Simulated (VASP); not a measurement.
# Hf18H2O37 in VASP: further runs

The runs below take Hf18H2O37 through single point, with LDA, PBE+D3(BJ).

All numbers are computed with VASP 6.6.1; they aren't measurements. Logs are shortened: lines on timing, memory, paths and dates and some standing lists are left out, and cuts for length are marked.

### Step 1. The cell of the first run

The cell holds a slab with vacuum, 57 atoms: a = 10.776 Å, b = 10.776 Å, c = 19.899 Å, α = 90.00°, β = 90.00°, γ = 60.00°.

### Step 2. Single point, LDA

File INCAR:

```
PREC = Accurate ; ENCUT = 520
EDIFF = 1E-6 ; ISMEAR = 0
SIGMA = 0.03 ; LREAL = Auto
LASPH = True ; NELM = 120
ALGO = Normal ; ISIF = 2
LWAVE = False ; LCHARG = False
GGA = CA ; NBANDS = 236
GGA_COMPAT = False ; NELMDL = -8
```

File KPOINTS:

```
regular mesh
0
Gamma
  1 1 1
```

File POSCAR:

```
Hf18H2O37
1.0
   10.7763070000      0.0000000000      0.0000000000
    5.3881540000      9.3325560000      0.0000000000
    0.0000000000      0.0000000000     19.8994090000
Hf O H
18 37 2
Direct
    0.8888890000      0.2222220000      0.1624790000
    0.2222220000      0.2222220000      0.1624790000
    0.5555560000      0.2222220000      0.1624790000
    0.8888890000      0.5555560000      0.1624790000
    0.2222220000      0.5555560000      0.1624790000
    0.5555560000      0.5555560000      0.1624790000
    0.8888890000      0.8888890000      0.1624790000
    0.2222220000      0.8888890000      0.1624790000
    0.5555560000      0.8888890000      0.1624790000
   -0.0048394900      0.0026497200      0.3051661500
    0.3352242900      0.0030212200      0.3051366500
    0.6670944700     -0.0010291900      0.3038682800
   -0.0003621800      0.3340635900      0.3053438600
    0.3325904700      0.3280524800      0.3048830000
    0.6730632100      0.3274792800      0.3050809400
    0.0005875600      0.6666472000      0.3049720400
    0.3232600700      0.6898296800      0.3103082000
    0.6671042700      0.6669450600      0.3052521400
    0.1097005800      0.4441046400      0.3443163400
    0.4802997800      0.3734760500      0.3629132400
    0.7800944000      0.4441519900      0.3439651900
    0.0949044200      0.7905960100      0.3433895900
    0.4480124700      0.7896502900      0.3419544900
    0.7788018100      0.7752803600      0.3449968800
    0.1095639800      0.1148562100      0.3443368800
    0.4442273400      0.1076065300      0.3440132000
    0.7813813200      0.1074851300      0.3440958600
    0.0000000000      0.0000000000      0.1993260000
    0.3333330000      0.0000000000      0.1993260000
    0.6666670000      0.0000000000      0.1993260000
    0.0000000000      0.3333330000      0.1993260000
    0.3333330000      0.3333330000      0.1993260000
    0.6666670000      0.3333330000      0.1993260000
    0.0000000000      0.6666670000      0.1993260000
    0.3333330000      0.6666670000      0.1993260000
    0.6666670000      0.6666670000      0.1993260000
    0.8878463100      0.2232921600      0.2674971200
    0.2222455700      0.2235536800      0.2674142100
    0.5559550300      0.2214405500      0.2659166200
    0.8886727200      0.5567438900      0.2671314000
    0.2346480300      0.5519155000      0.2736616100
    0.5462682300      0.5511339700      0.2742749900
    0.8850038300      0.8890950700      0.2662690400
    0.2196096400      0.8927991300      0.2690975500
    0.5593958500      0.8894590300      0.2662073700
    0.7777780000      0.7777780000      0.1256320000
    0.1111110000      0.7777780000      0.1256320000
    0.4444440000      0.7777780000      0.1256320000
    0.7777780000      0.1111110000      0.1256320000
    0.1111110000      0.1111110000      0.1256320000
    0.4444440000      0.1111110000      0.1256320000
    0.7777780000      0.4444440000      0.1256320000
    0.1111110000      0.4444440000      0.1256320000
    0.4444440000      0.4444440000      0.1256320000
    0.3505071000      0.6210500100      0.4080706200
    0.2712072800      0.6656329000      0.4391704000
    0.4346164400      0.4581355600      0.3947132900
```

Potentials or basis: VASP PAW LDA potentials, release 64 (Hf_pv, O, H).

Command:

```console
cat potpaw_LDA.64/Hf_pv/POTCAR potpaw_LDA.64/O/POTCAR potpaw_LDA.64/H/POTCAR > POTCAR
mpirun -np 1 vasp_gam > vasp.out
```

OUTCAR:

```text
PREC = Accurate
   ENCUT = 520
   EDIFF = 1E-6
   ISMEAR = 0
   LREAL = Auto
   LASPH = True
   NELM = 120
   ISIF = 2
   GGA = CA
   NELMDL = -8

 ion  position               nearest neighbor table
   1  0.889  0.222  0.162-  37 2.09  50 2.20  33 2.20  49 2.20  31 2.20  52 2.20  28 2.20  15 3.48
                            10 3.50  13 3.52   3 3.59   2 3.59   8 3.59   7 3.59   6 3.59   4 3.59
   2  0.222  0.222  0.162-  38 2.09  51 2.20  31 2.20  50 2.20  32 2.20  53 2.20  29 2.20  14 3.48
                            11 3.50  13 3.52   1 3.59   8 3.59   9 3.59   4 3.59   3 3.59   5 3.59
   3  0.556  0.222  0.162-  39 2.06  49 2.20  33 2.20  30 2.20  54 2.20  32 2.20  51 2.20  12 3.50
                            14 3.52  15 3.52   1 3.59   7 3.59   9 3.59   2 3.59   5 3.59   6 3.59
   4  0.889  0.556  0.162-  40 2.08  36 2.20  53 2.20  34 2.20  46 2.20  52 2.20  31 2.20  13 3.51
                            18 3.52  16 3.52   6 3.59   5 3.59   9 3.59   7 3.59   2 3.59   1 3.59
   5  0.222  0.556  0.162-  34 2.20  54 2.20  35 2.20  47 2.20  53 2.20  32 2.20  41 2.22  16 3.51
                            14 3.54   4 3.59   7 3.59   8 3.59   6 3.59   3 3.59   2 3.59  17 3.68
   6  0.556  0.556  0.162-  52 2.20  36 2.20  48 2.20  35 2.20  33 2.20  54 2.20  42 2.23  18 3.52
                            15 3.55   4 3.59   9 3.59   8 3.59   1 3.59   5 3.59   3 3.59  17 3.66
   7  0.889  0.889  0.162-  43 2.07  47 2.20  30 2.20  46 2.20  28 2.20  49 2.20  34 2.20  12 3.49
                            10 3.50  16 3.51   9 3.59   8 3.59   5 3.59   3 3.59   4 3.59   1 3.59
   8  0.222  0.889  0.162-  44 2.12  48 2.20  28 2.20  47 2.20  29 2.20  50 2.20  35 2.20  17 3.48
                            11 3.54  10 3.54   7 3.59   1 3.59   5 3.59   2 3.59   6 3.59   9 3.59
   9  0.556  0.889  0.162-  45 2.06  46 2.20  30 2.20  36 2.20  51 2.20  29 2.20  48 2.20  12 3.49
[... 44 lines left out ...]
  44  0.220  0.893  0.269-  17 2.06   8 2.12  10 2.21  11 2.23
  45  0.559  0.889  0.266-   9 2.06  12 2.16  18 2.22  11 2.23
  46  0.778  0.778  0.126-   9 2.20   7 2.20   4 2.20
  47  0.111  0.778  0.126-   7 2.20   8 2.20   5 2.20
  48  0.444  0.778  0.126-   8 2.20   6 2.20   9 2.20
  49  0.778  0.111  0.126-   3 2.20   1 2.20   7 2.20
  50  0.111  0.111  0.126-   1 2.20   2 2.20   8 2.20
  51  0.444  0.111  0.126-   2 2.20   9 2.20   3 2.20
  52  0.778  0.444  0.126-   6 2.20   1 2.20   4 2.20
  53  0.111  0.444  0.126-   4 2.20   2 2.20   5 2.20
  54  0.444  0.444  0.126-   5 2.20   3 2.20   6 2.20
  55  0.351  0.621  0.408-  56 0.97  17 2.05
  56  0.271  0.666  0.439-  55 0.97
  57  0.435  0.458  0.395-  20 1.01

  LATTYP: Found a hexagonal cell.
 ALAT       =    10.7763075782
 C/A-ratio  =     1.8465888112

  Lattice vectors:

 A1 = (  -5.3881540000,  -9.3325560000,   0.0000000000)
 A2 = (  10.7763070000,   0.0000000000,   0.0000000000)
 A3 = (   0.0000000000,   0.0000000000,  19.8994090000)

Analysis of symmetry for initial positions (statically):
=====================================================================
 Subroutine PRICEL returns:
 Original cell was already a primitive cell.

 Routine SETGRP: Setting up the symmetry group for a
 hexagonal supercell.

 Subroutine GETGRP returns: Found  1 space group operations
 (whereof  1 operations were pure point group operations)
 out of a pool of 24 trial point group operations.

The static configuration has the point symmetry C_1 .

Analysis of symmetry for dynamics (positions and initial velocities):
=====================================================================
 Subroutine PRICEL returns:
 Original cell was already a primitive cell.

 Routine SETGRP: Setting up the symmetry group for a
 hexagonal supercell.

 Subroutine GETGRP returns: Found  1 space group operations
 (whereof  1 operations were pure point group operations)
 out of a pool of 24 trial point group operations.

The dynamic configuration has the point symmetry C_1 .

 Subroutine INISYM returns: Found  1 space group operations
 (whereof  1 operations are pure point group operations),
 and found     1 'primitive' translations

----------------------------------------------------------------------------------------

                                     Primitive cell

  volume of cell :    2001.2933

  direct lattice vectors                    reciprocal lattice vectors
    10.776307000  0.000000000  0.000000000     0.092796168 -0.053575896  0.000000000
     5.388154000  9.332556000  0.000000000     0.000000000  0.107151781  0.000000000
[... 134 lines left out ...]
  Cartesian coordinates                     Fractional coordinates (reciprocal lattice)
     0.092796168 -0.053575896  0.000000000     1.000000000  0.000000000  0.000000000
     0.000000000  0.107151781  0.000000000     0.000000000  1.000000000  0.000000000
     0.000000000  0.000000000  0.050252749     0.000000000  0.000000000  1.000000000

  Length of vectors
     0.107151787  0.107151781  0.050252749

  Shift w.r.t. Gamma in fractional coordinates (k-lattice)
     0.000000000  0.000000000  0.000000000

 Subroutine IBZKPT returns following result:
 ===========================================

 Found      1 irreducible k-points:

 Following reciprocal coordinates:
            Coordinates               Weight
  0.000000  0.000000  0.000000      1.000000
   k-points           NKPTS =      1   k-points in BZ     NKDIM =      1   number of bands    NBANDS=    236
   number of dos      NEDOS =    301   number of ions     NIONS =     57
   total plane-waves  NPLWV = 960000
   dimension x,y,z NGX =    80 NGY =   80 NGZ =  150
   dimension x,y,z NGXF=   160 NGYF=  160 NGZF=  300
   ions per type =              18  37   2
   NGX,Y,Z   is equivalent  to a cutoff of  12.34, 12.34, 12.53 a.u.
   NGXF,Y,Z  is equivalent  to a cutoff of  24.68, 24.68, 25.06 a.u.
 SYSTEM =  unknown system
   PREC   = accura    normal or accurate (medium, high low for compatibility)
   ISTART =      0    job   : 0-new  1-cont  2-samecut
   ICHARG =      2    charge: 1-file 2-atom 10-const
   ISPIN  =      1    spin polarized calculation?
   LNONCOLLINEAR =      F non collinear calculations
   LSORBIT =      F    spin-orbit coupling
   LASPH  =      T    aspherical Exc in radial PAW
   ENCUT  =  520.0 eV  38.22 Ry    6.18 a.u.  20.04 20.04 37.00*2*pi/ulx,y,z
   NELM   =    120;   NELMIN=  2; NELMDL= -8     # of ELM steps
   EDIFF  = 0.1E-05   stopping-criterion for ELM
   LREAL  =      T    real-space projection
   EDIFFG = 0.1E-04   stopping-criterion for IOM
   NSW    =      0    number of steps for IOM
   IBRION =     -1    ionic relax: 0-MD 1-quasi-New 2-CG
   NFREE  =      0    steps in history (QN), initial steepest desc. (CG)
   ISIF   =      2    stress and relaxation
   ISYM   =      2    0-nonsym 1-usesym 2-fastsym
   POTIM  = 0.5000    time-step for ionic-motion
   TEBEG  =    0.0;   TEEND  =   0.0 temperature during run
   PSTRESS=    0.0 pullay stress
   NELECT =     404.0000    total number of electrons
   NUPDOWN=      -1.0000    fix difference up-down
   EMIN   =  10.00;   EMAX   =-10.00  energy-range for DOS
   EFERMI =   0.00;   METHOD = LEGACY
   ISMEAR =     0;   SIGMA  =   0.03  broadening in eV -4-tet -1-fermi 0-gaus
   EFERMI_NEDOS =   21; number of points for ismear=-14 and -15
   IALGO  =     38    algorithm
   IMIX   =      4    mixing-type and parameters
     AMIX     =   0.40;   BMIX     =  1.00
     AMIX_MAG =   1.60;   BMIX_MAG =  1.00
  volume/ion in A,a.u.               =      35.11       236.94
  Fermi-wavevector in a.u.,A,eV,Ry     =   0.960355  1.814807 12.548399  0.922281
  Thomas-Fermi vector in A             =   2.089632
   LORBIT       =      0    0 simple, 1 ext, 2 COOP (PROOUT), +10 PAW based schemes
   GGA     = CA    functional components
   LHFCALC =     F    Hartree Fock is set to
   AEXX    =    0.0000 exact exchange contribution
   IVDW    =     0    specifies the selected vdW correction
   LEPSILON=     F    determine dielectric tensor
   LRPA    =     F    only Hartree local field effects (RPA)
 non-spin polarized calculation
 Gauss-broadening in eV      SIGMA  =   0.03
  energy-cutoff  :      520.00
  volume of cell :     2001.29
 maximum number of plane-waves:     26902
   NGX = 41   NGY = 41   NGZ = 73

 number of electron     404.0000005 magnetization

 Free energy of the ion-electron system (eV)
  ---------------------------------------------------
  ext. energy  EPLUGINS =         0.00000000
  ---------------------------------------------------
  free energy    TOTEN  =      -593.33497857 eV

  energy without entropy =     -593.33497857  energy(sigma->0) =     -593.33497857

 E-fermi :  -3.5344     XC(G=0):  -4.4524

 val. band max:       -3.7104333108   @ k =   0.0000   0.0000   0.0000
 cond. band min:       0.4503217016   @ k =   0.0000   0.0000   0.0000
 fundamental gap:      4.1607550124
 Fermi energy:        -3.5344146989

 k-point     1 :       0.0000    0.0000    0.0000
  band No.  band energies     occupation
      1     -33.5418      2.00000
      2     -33.5083      2.00000
      3     -33.4883      2.00000
      4     -33.4717      2.00000
      5     -33.4681      2.00000
      6     -33.4572      2.00000
[... 206 lines left out ...]
    213       0.8337      0.00000
    214       0.8474      0.00000
 [bands above 214 left out]

------------------------ aborting loop because EDIFF is reached ----------------------------------------

  FORCE on cell =-STRESS in cart. coord.  units (eV):
  Direction    XX          YY          ZZ          XY          YZ          ZX
  --------------------------------------------------------------------------------------
  -------------------------------------------------------------------------------------
  Total     -111.8571300   -103.0042235    -36.9192710     -0.2115005      0.6338132     -0.1478494
  in kB      -89.5495724    -82.4621923    -29.5564970     -0.1693212      0.5074125     -0.1183639
  external PRESSURE =     -67.1894206 kB  Pullay stress =       0.0000000 kB

 VOLUME and BASIS-vectors are now :
 -----------------------------------------------------------------------------
  energy-cutoff  :      520.00
  volume of cell :     2001.29
      direct lattice vectors                 reciprocal lattice vectors
    10.776307000  0.000000000  0.000000000     0.092796168 -0.053575896  0.000000000
     5.388154000  9.332556000  0.000000000     0.000000000  0.107151781  0.000000000
     0.000000000  0.000000000 19.899409000     0.000000000  0.000000000  0.050252749

 POSITION                                       TOTAL-FORCE (eV/Angst)
 -----------------------------------------------------------------------------------
     10.77631      2.07390      3.23324        -0.044755     -0.015769      0.715945
      3.59210      2.07390      3.23324         0.041631      0.001294      0.697328
      7.18421      2.07390      3.23324         0.006999     -0.060373      0.688853
     12.57236      5.18476      3.23324         0.009917     -0.068722      0.824507
      5.38815      5.18476      3.23324         0.757007      0.121945      1.462988
      8.98026      5.18476      3.23324        -0.771297      0.104301      1.457968
[... 49 lines left out ...]
      6.50915      6.21206      8.73923        -0.206552      0.154745      0.212576
      7.15207      4.27558      7.85456         0.008086      0.448997      0.252914
 -----------------------------------------------------------------------------------
    total drift:                               -0.019165      0.003772     -0.041856

  FREE ENERGIE OF THE ION-ELECTRON SYSTEM (eV)
  ---------------------------------------------------
  free  energy   TOTEN  =      -593.3349785725 eV

  energy  without entropy=     -593.3349785725  energy(sigma->0) =     -593.33497857
```

Run time: 34 min. Hardware: 1 thread of AMD EPYC 7R13, shared host; peak memory 1.2 GiB.

What came out:

| Property | Result |
| --- | --- |
| Free energy | -593.3350 eV |
| Largest force | 1.653 eV/Å |
| Band gap on the k mesh | 4.16 eV |

Forces on the atoms (eV/Å):
```
Hf  -0.045 -0.016  0.716
Hf   0.042  0.001  0.697
Hf   0.007 -0.060  0.689
Hf   0.010 -0.069  0.825
Hf   0.757  0.122  1.463
Hf  -0.771  0.104  1.458
Hf  -0.086  0.155  0.698
Hf  -0.022 -0.472  0.898
Hf   0.105  0.155  0.709
Hf  -0.065 -0.029 -0.523
Hf   0.073 -0.029 -0.515
Hf  -0.003 -0.019 -0.624
Hf  -0.005 -0.011 -0.547
Hf   0.050 -0.103 -0.474
Hf  -0.056 -0.094 -0.466
Hf  -0.057  0.053 -0.532
Hf   0.045  0.118 -0.054
Hf   0.059  0.069 -0.517
O   -0.020 -0.010 -0.616
O    0.002 -0.366 -0.829
O    0.034 -0.017 -0.615
O    0.032  0.032 -0.550
O   -0.045  0.029 -0.580
O   -0.003 -0.024 -0.628
O    0.001  0.051 -0.607
O   -0.061 -0.009 -0.640
O    0.060 -0.004 -0.639
O   -0.034 -0.014  0.302
O   -0.009 -0.031  0.343
O    0.027  0.132 -0.147
O   -0.010 -0.038  0.308
O   -0.177  0.150  0.189
O    0.205  0.156  0.211
O    0.597 -0.360  0.577
O    0.024  0.462 -0.326
O   -0.609 -0.395  0.645
O   -0.045  0.000 -0.043
O    0.038 -0.002 -0.050
O    0.001 -0.026 -0.109
O   -0.001  0.004 -0.072
O   -0.085 -0.012 -0.066
O    0.054 -0.004 -0.054
O   -0.017  0.019 -0.075
O   -0.009 -0.100 -0.001
O    0.020  0.019 -0.078
O   -0.003 -0.110  0.159
O   -0.088  0.001  0.057
O    0.093 -0.014  0.058
O    0.075  0.007  0.114
O   -0.001  0.034  0.083
O   -0.074  0.011  0.118
O   -0.002  0.031  0.095
O   -0.003  0.021  0.097
O    0.008  0.044  0.034
O    0.188 -0.145 -1.031
H   -0.207  0.155  0.213
H    0.008  0.449  0.253
```

Levels at points of the mesh, in eV from the valence-band top:
| k point | band 199 | band 200 | band 201 | band 202 | band 203 | band 204 | band 205 | band 206 |
| --- | --- | --- | --- | --- | --- | --- | --- | --- |
| (0.00, 0.00, 0.00) | -0.15 | -0.14 | -0.07 | 0.00 | 4.16 | 4.17 | 4.32 | 4.36 |

Caveat: the k points lie up to 0.67 Å⁻¹ apart; spin-orbit coupling is left out, which moves the levels of the heavy elements.

(Part 1 of 2 ends here.)
